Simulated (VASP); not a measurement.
# Be2Se3 (R3m) in VASP: a series of runs

Be2Se3 is run at these levels: PBE; tasks: single point, relaxation of cell and atoms.

Program: VASP 6.6.1. These are calculated values, not measurements. Logs are shortened: lines on timing, memory, paths and dates and some standing lists are left out, and cuts for length are marked.

### Step 1. The cell of the first run

The structure is trigonal, space group R3m (No. 160). Conventional cell: a = 3.484 Å, b = 3.484 Å, c = 26.250 Å, α = 90.00°, β = 90.00°, γ = 120.00°. Be (site symmetry 3m) has 4 Se at 2.16 to 2.24 Å within 2.9 Å. Within 3.2 Å of Be (site symmetry 3m) lie 6 Se at 2.40 to 2.42 Å. Se (site symmetry 3m) has 4 Be at 2.24 to 2.40 Å within 3.0 Å. Within 2.9 Å of Se (site symmetry 3m) lie 3 Be at 2.16 Å. Within 3.2 Å of Se (site symmetry 3m) lie 3 Be at 2.42 Å.

### Step 2. Single point, PBE

Contents of INCAR:

```
SYSTEM = Be2Se3
  PREC = Accurate
  ENCUT = 520
  EDIFF = 1E-6
  ISMEAR = 0
  SIGMA = 0.2
  LREAL = .False.
  LASPH = .True.
  NELM = 100
  ALGO = Normal
  ISIF = 2
  LWAVE = .False.
  LCHARG = .False.
  GGA = PE
  NBANDS = 19
```

Contents of KPOINTS:

```
regular mesh
0
Gamma
  5 5 5
  0 0 0
```

Contents of POSCAR:

```
Be2Se3
1.0
    1.7419829569      1.0057343291      8.7500117320
   -1.7419829569      1.0057343291      8.7500117320
    0.0000000000     -2.0114686582      8.7500117320
Be Se
2 3
Direct
    0.1451918534      0.1451918534      0.1451918534
    0.6140461428      0.6140461428      0.6140461428
    0.2305053927      0.2305053927      0.2305053927
    0.7814823983      0.7814823983      0.7814823983
   -0.0012257872     -0.0012257872     -0.0012257872
```

Potentials or basis: VASP PAW PBE potentials, release 64 (Be, Se).

The run is started by

```console
$ cat potpaw_PBE.64/Be/POTCAR potpaw_PBE.64/Se/POTCAR > POTCAR
$ mpirun -np 1 vasp_std > vasp.out
```

OUTCAR:

```text
SYSTEM = Be2Se3
   PREC = Accurate
   ENCUT = 520
   EDIFF = 1E-6
   ISMEAR = 0
   LREAL = .False.
   LASPH = .True.
   NELM = 100
   ISIF = 2
   GGA = PE

 ion  position               nearest neighbor table
   1  0.145  0.145  0.145-   4 2.16   4 2.16   4 2.16   3 2.24
   2  0.614  0.614  0.614-   3 2.40   3 2.40   3 2.40   5 2.42   5 2.42   5 2.42
   3  0.231  0.231  0.231-   1 2.24   2 2.40   2 2.40   2 2.40
   4  0.781  0.781  0.781-   1 2.16   1 2.16   1 2.16
   5  0.999  0.999  0.999-   2 2.42   2 2.42   2 2.42

  LATTYP: Found a trigonal (rhomboedric) cell.
 ALAT       =     8.9782354320
 COS(alpha) =     0.9247102561

  Lattice vectors:

 A1 = (   1.7419829569,   1.0057343291,   8.7500117320)
 A2 = (  -1.7419829569,   1.0057343291,   8.7500117320)
 A3 = (   0.0000000000,  -2.0114686582,   8.7500117320)

Analysis of symmetry for initial positions (statically):
=====================================================================
 Subroutine PRICEL returns:
 Original cell was already a primitive cell.

 Routine SETGRP: Setting up the symmetry group for a
 trigonal (rhombohedral) supercell.

 Subroutine GETGRP returns: Found  6 space group operations
 (whereof  6 operations were pure point group operations)
 out of a pool of 12 trial point group operations.

The static configuration has the point symmetry C_3v.

Analysis of symmetry for dynamics (positions and initial velocities):
=====================================================================
 Subroutine PRICEL returns:
 Original cell was already a primitive cell.

 Routine SETGRP: Setting up the symmetry group for a
 trigonal (rhombohedral) supercell.

 Subroutine GETGRP returns: Found  6 space group operations
 (whereof  6 operations were pure point group operations)
 out of a pool of 12 trial point group operations.

The dynamic configuration has the point symmetry C_3v.

 Subroutine INISYM returns: Found  6 space group operations
 (whereof  6 operations are pure point group operations),
 and found     1 'primitive' translations

----------------------------------------------------------------------------------------

                                     Primitive cell

  volume of cell :      91.9787

  direct lattice vectors                    reciprocal lattice vectors
     1.741982957  1.005734329  8.750011732     0.287029215  0.165716394  0.038095187
    -1.741982957  1.005734329  8.750011732    -0.287029215  0.165716394  0.038095187
     0.000000000 -2.011468658  8.750011732     0.000000000 -0.331432789  0.038095187

  length of vectors
     8.978235432  8.978235432  8.978235432     0.333614953  0.333614953  0.333614953

  position of ions in fractional coordinates (direct lattice)
     0.145191853  0.145191853  0.145191853
     0.614046143  0.614046143  0.614046143
     0.230505393  0.230505393  0.230505393
     0.781482398  0.781482398  0.781482398
     0.998774213  0.998774213  0.998774213

  ion indices of the primitive-cell ions
   primitive index   ion index
                 1           1
                 2           2
                 3           3
                 4           4
                 5           5

----------------------------------------------------------------------------------------

 KPOINTS: regular mesh

Automatic generation of k-mesh.
 Grid dimensions read from file:
 generate k-points for:    5    5    5

 Generating k-lattice:

  Cartesian coordinates                     Fractional coordinates (reciprocal lattice)
     0.057405843  0.033143279  0.007619037     0.200000000 -0.000000000 -0.000000000
    -0.057405843  0.033143279  0.007619037    -0.000000000  0.200000000 -0.000000000
     0.000000000 -0.066286558  0.007619037    -0.000000000 -0.000000000  0.200000000

  Length of vectors
     0.066722991  0.066722991  0.066722991

  Shift w.r.t. Gamma in fractional coordinates (k-lattice)
     0.000000000  0.000000000  0.000000000

 Subroutine IBZKPT returns following result:
 ===========================================

 Found     19 irreducible k-points:

 Following reciprocal coordinates:
            Coordinates               Weight
  0.000000  0.000000  0.000000      1.000000
  0.200000 -0.000000  0.000000      6.000000
  0.400000  0.000000  0.000000      6.000000
  0.200000  0.200000  0.000000      6.000000
  0.400000  0.200000 -0.000000     12.000000
 -0.400000  0.200000  0.000000     12.000000
[... 11 lines left out ...]
  0.400000  0.400000  0.400000      2.000000
 -0.400000  0.400000  0.400000      6.000000
   k-points           NKPTS =     19   k-points in BZ     NKDIM =     19   number of bands    NBANDS=     19
   number of dos      NEDOS =    301   number of ions     NIONS =      5
   total plane-waves  NPLWV = 343000
   dimension x,y,z NGX =    70 NGY =   70 NGZ =   70
   dimension x,y,z NGXF=   140 NGYF=  140 NGZF=  140
   ions per type =               2   3
   NGX,Y,Z   is equivalent  to a cutoff of  12.96, 12.96, 12.96 a.u.
   NGXF,Y,Z  is equivalent  to a cutoff of  25.92, 25.92, 25.92 a.u.
 SYSTEM =  Be2Se3
   PREC   = accura    normal or accurate (medium, high low for compatibility)
   ISTART =      0    job   : 0-new  1-cont  2-samecut
   ICHARG =      2    charge: 1-file 2-atom 10-const
   ISPIN  =      1    spin polarized calculation?
   LNONCOLLINEAR =      F non collinear calculations
   LSORBIT =      F    spin-orbit coupling
   LASPH  =      T    aspherical Exc in radial PAW
   ENCUT  =  520.0 eV  38.22 Ry    6.18 a.u.  16.69 16.69 16.69*2*pi/ulx,y,z
   NELM   =    100;   NELMIN=  2; NELMDL= -5     # of ELM steps
   EDIFF  = 0.1E-05   stopping-criterion for ELM
   LREAL  =      F    real-space projection
   EDIFFG = 0.1E-04   stopping-criterion for IOM
   NSW    =      0    number of steps for IOM
   IBRION =     -1    ionic relax: 0-MD 1-quasi-New 2-CG
   NFREE  =      0    steps in history (QN), initial steepest desc. (CG)
   ISIF   =      2    stress and relaxation
   ISYM   =      2    0-nonsym 1-usesym 2-fastsym
   POTIM  = 0.5000    time-step for ionic-motion
   TEBEG  =    0.0;   TEEND  =   0.0 temperature during run
   PSTRESS=    0.0 pullay stress
   NELECT =      22.0000    total number of electrons
   NUPDOWN=      -1.0000    fix difference up-down
   EMIN   =  10.00;   EMAX   =-10.00  energy-range for DOS
   EFERMI =   0.00;   METHOD = LEGACY
   ISMEAR =     0;   SIGMA  =   0.20  broadening in eV -4-tet -1-fermi 0-gaus
   EFERMI_NEDOS =   21; number of points for ismear=-14 and -15
   IALGO  =     38    algorithm
   IMIX   =      4    mixing-type and parameters
     AMIX     =   0.40;   BMIX     =  1.00
     AMIX_MAG =   1.60;   BMIX_MAG =  1.00
  volume/ion in A,a.u.               =      18.40       124.14
  Fermi-wavevector in a.u.,A,eV,Ry     =   1.016218  1.920373 14.050712  1.032698
  Thomas-Fermi vector in A             =   2.149548
   LORBIT       =      0    0 simple, 1 ext, 2 COOP (PROOUT), +10 PAW based schemes
   GGA     = PE    functional components
   LHFCALC =     F    Hartree Fock is set to
   AEXX    =    0.0000 exact exchange contribution
   IVDW    =     0    specifies the selected vdW correction
   LEPSILON=     F    determine dielectric tensor
   LRPA    =     F    only Hartree local field effects (RPA)
 non-spin polarized calculation
 Gauss-broadening in eV      SIGMA  =   0.20
  energy-cutoff  :      520.00
  volume of cell :       91.98
 maximum number of plane-waves:      2507
 NGX is ok and might be reduce to    70
   NGX = 33   NGY = 33   NGZ = 33

 number of electron      22.0000000 magnetization

 Free energy of the ion-electron system (eV)
  ---------------------------------------------------
  ext. energy  EPLUGINS =         0.00000000
  ---------------------------------------------------
  free energy    TOTEN  =       -19.35726756 eV

  energy without entropy =      -19.29700541  energy(sigma->0) =      -19.32713649

 E-fermi :   3.2424     XC(G=0):  -9.5521

 val. band max:        3.1072656150   @ k =  -0.2000   0.4000   0.2000
 cond. band min:       3.2704259624   @ k =  -0.4000   0.4000   0.0000
 fundamental gap:      0.1631603475
 Fermi energy:         3.2424183577

 k-point     1 :       0.0000    0.0000    0.0000
  band No.  band energies     occupation
      1     -10.9528      2.00000
      2      -9.7522      2.00000
      3      -9.4587      2.00000
      4      -1.6412      2.00000
      5      -0.0836      2.00000
      6       3.0947      1.70367
[... 11 lines left out ...]
     18       9.8269      0.00000
     19       9.8269      0.00000

 k-point     2 :       0.2000   -0.0000    0.0000
  band No.  band energies     occupation
      1     -10.5382      2.00000
      2      -9.4207      2.00000
      3      -9.1330      2.00000
      4      -1.4273      2.00000
      5       0.0276      2.00000
      6       0.9463      2.00000
[... 11 lines left out ...]
     18      11.0923      0.00000
     19      11.1037      0.00000

 k-point     3 :       0.4000    0.0000    0.0000
  band No.  band energies     occupation
      1      -9.5821      2.00000
      2      -8.7305      2.00000
      3      -8.6289      2.00000
      4      -1.9888      2.00000
      5      -1.7757      2.00000
      6      -0.8787      2.00000
[... 11 lines left out ...]
     18      10.0645      0.00000
     19      11.8376      0.00000

 k-point     4 :       0.2000    0.2000    0.0000
  band No.  band energies     occupation
      1     -10.5313      2.00000
      2      -9.4770      2.00000
      3      -9.0796      2.00000
      4      -1.5005      2.00000
      5       0.0662      2.00000
      6       1.0605      2.00000
[... 297 lines left out ...]
     18      10.3306      0.00000
     19      11.8988      0.00000

 k-point    18 :       0.4000    0.4000    0.4000
  band No.  band energies     occupation
      1     -10.8958      2.00000
      2     -10.0489      2.00000
      3      -9.1830      2.00000
      4      -2.1983      2.00000
      5       1.4147      2.00000
      6       2.5543      2.00000
[... 11 lines left out ...]
     18       9.7257      0.00000
     19       9.7257      0.00000

 k-point    19 :      -0.4000    0.4000    0.4000
  band No.  band energies     occupation
      1     -10.4834      2.00000
      2      -9.6907      2.00000
      3      -8.8901      2.00000
      4      -1.8239      2.00000
      5       0.5454      2.00000
      6       1.0117      2.00000
[... 11 lines left out ...]
     18      10.8308      0.00000
     19      11.1940      0.00000

------------------------ aborting loop because EDIFF is reached ----------------------------------------

  FORCE on cell =-STRESS in cart. coord.  units (eV):
  Direction    XX          YY          ZZ          XY          YZ          ZX
  --------------------------------------------------------------------------------------
  -------------------------------------------------------------------------------------
  Total        0.0596701      0.0596701      0.1325786      0.0000000     -0.0000000      0.0000000
  in kB        1.0393939      1.0393939      2.3093885      0.0000000     -0.0000000      0.0000000
  external PRESSURE =       1.4627254 kB  Pullay stress =       0.0000000 kB

 VOLUME and BASIS-vectors are now :
 -----------------------------------------------------------------------------
  energy-cutoff  :      520.00
  volume of cell :       91.98
      direct lattice vectors                 reciprocal lattice vectors
     1.741982957  1.005734329  8.750011732     0.287029215  0.165716394  0.038095187
    -1.741982957  1.005734329  8.750011732    -0.287029215  0.165716394  0.038095187
     0.000000000 -2.011468658  8.750011732     0.000000000 -0.331432789  0.038095187

 POSITION                                       TOTAL-FORCE (eV/Angst)
 -----------------------------------------------------------------------------------
      0.00000      0.00000      3.81129         0.000000      0.000000     -0.032423
      0.00000      0.00000     16.11873         0.000000     -0.000000     -0.033887
      0.00000      0.00000      6.05077         0.000000      0.000000      0.041906
      0.00000      0.00000     20.51394         0.000000     -0.000000     -0.003854
      0.00000      0.00000     26.21786         0.000000     -0.000000      0.028259
 -----------------------------------------------------------------------------------
    total drift:                               -0.000000      0.000000     -0.000074

  FREE ENERGIE OF THE ION-ELECTRON SYSTEM (eV)
  ---------------------------------------------------
  free  energy   TOTEN  =       -19.3572675626 eV

  energy  without entropy=      -19.2970054111  energy(sigma->0) =      -19.32713649
```

It took 2.7 min on 1 thread of Intel Xeon 6975P-C (Granite Rapids), shared host; peak memory 0.63 GiB.

Results:

```
Free energy            : -19.3573 eV
Pressure               : 0.1 GPa
Largest force          : 0.042 eV/Å
Band gap on the k mesh : zero (band 11 reaches 3.75 eV, above the bottom of band 12 at 2.83 eV)
```

Forces on the atoms (eV/Å):
```
Be   0.000  0.000 -0.032
Be   0.000  0.000 -0.034
Se   0.000  0.000  0.042
Se   0.000  0.000 -0.004
Se   0.000  0.000  0.028
```

Levels at points of the mesh, in eV from the Fermi level:
| k point | band 9 | band 10 | band 11 | band 12 | band 13 | band 14 |
| --- | --- | --- | --- | --- | --- | --- |
| (0.00, 0.00, 0.00) | 0.37 | 0.51 | 0.51 | 0.72 | 4.83 | 5.33 |

Caveat: the k points lie up to 0.42 Å⁻¹ apart.

### Step 3. Relaxation of cell and atoms, PBE

This run uses another cell than the first one, of 19.38 Å³/atom, 1.054 times its volume.

Contents of INCAR:

```
SYSTEM = Be2Se3
PREC = Accurate
ENCUT = 600
EDIFF = 1E-6
ISMEAR = 0
SIGMA = 0.2
LREAL = .FALSE.
LASPH = .TRUE.
NELM = 80
ALGO = Normal
ISIF = 3
LWAVE = .FALSE.
LCHARG = .FALSE.
GGA = PE
IBRION = 2
NSW = 36
EDIFFG = -0.08
```

Contents of KPOINTS:

```
Automatic mesh
0
G
  5 5 5
  0 0 0
```

Contents of POSCAR:

```
Be2Se3
1.0
    1.8250000000      1.0536642400      8.4000000000
   -1.8250000000      1.0536642400      8.4000000000
    0.0000000000     -2.1073284800      8.4000000000
Be Se
2 3
Direct
    0.1430000000      0.1430000000      0.1430000000
    0.6150000000      0.6150000000      0.6150000000
    0.2300000000      0.2300000000      0.2300000000
    0.7820000000      0.7820000000      0.7820000000
    0.0000000000      0.0000000000      0.0000000000
```

Potentials or basis: VASP PAW PBE potentials, release 64 (Be, Se).

The run is started by

```console
$ cat potpaw_PBE.64/Be/POTCAR potpaw_PBE.64/Se/POTCAR > POTCAR
$ mpirun -np 1 vasp_std > vasp.out
```

Wall time 15 min (1 thread of Intel Xeon 6975P-C (Granite Rapids), shared host); peak memory 0.72 GiB.

The run converged. Its results:

* Free energy: -19.3560 eV
* Relaxed volume: 18.27 Å³/atom
* Relaxed cell: a = 8.903 Å, b = 8.903 Å, c = 8.903 Å, α = 22.59°, β = 22.59°, γ = 22.59°
* Space group after relaxing (to 0.05 Å): R3m (No. 160)
* Energy gained by relaxing: 25.0 meV/atom
* Ionic steps: 10
* Pressure after relaxing: 0.1 GPa
* Largest force after relaxing: 0.048 eV/Å
* Band gap on the k mesh: zero (band 11 reaches 3.86 eV, above the bottom of band 12 at 2.88 eV)

Forces on the atoms (eV/Å):
```
Be   0.000  0.000  0.027
Be   0.000  0.000 -0.032
Se   0.000  0.000  0.025
Se   0.000  0.000  0.028
Se   0.000  0.000 -0.048
```

The path:
```
step  energy change (eV)  largest force (eV/Å)  pressure (GPa)  volume (Å³)
   1              0.0000                0.4824           -3.06        96.92
   2             -0.0891                0.2060            0.30        91.79
   3             -0.0896                0.2283            0.62        91.39
   4             -0.1065                0.1653            0.25        91.71
   5             -0.1164                0.2606           -0.33        92.25
   6             -0.1167                0.2493           -0.25        92.17
   7             -0.1220                0.1714           -0.13        91.78
   8             -0.1239                0.0894            0.01        91.40
   9             -0.1239                0.0935            0.02        91.36
  10             -0.1251                0.0481            0.06        91.37
```

Final structure:
```yaml
crystal:
  lattice:
    - [1.74395, 1.00687, 8.67271]
    - [-1.74395, 1.00687, 8.67271]
    - [0.00000, -2.01374, 8.67271]
  atoms:
    - { symbol: Be, position: [0.14415, 0.14415, 0.14415] }
    - { symbol: Be, position: [0.61465, 0.61465, 0.61465] }
    - { symbol: Se, position: [0.23064, 0.23064, 0.23064] }
    - { symbol: Se, position: [0.78047, 0.78047, 0.78047] }
    - { symbol: Se, position: [0.00009, 0.00009, 0.00009] }
```

Levels at points of the mesh, in eV from the Fermi level:
```csv
k point,band 9,band 10,band 11,band 12,band 13,band 14
"(0.00, 0.00, 0.00)",0.32,0.49,0.49,0.79,4.81,5.31
```

Caveat: the k points lie up to 0.42 Å⁻¹ apart in the final cell; the relaxation stopped at a loose force limit of 0.08 eV/Å, so its end isn't a converged minimum.
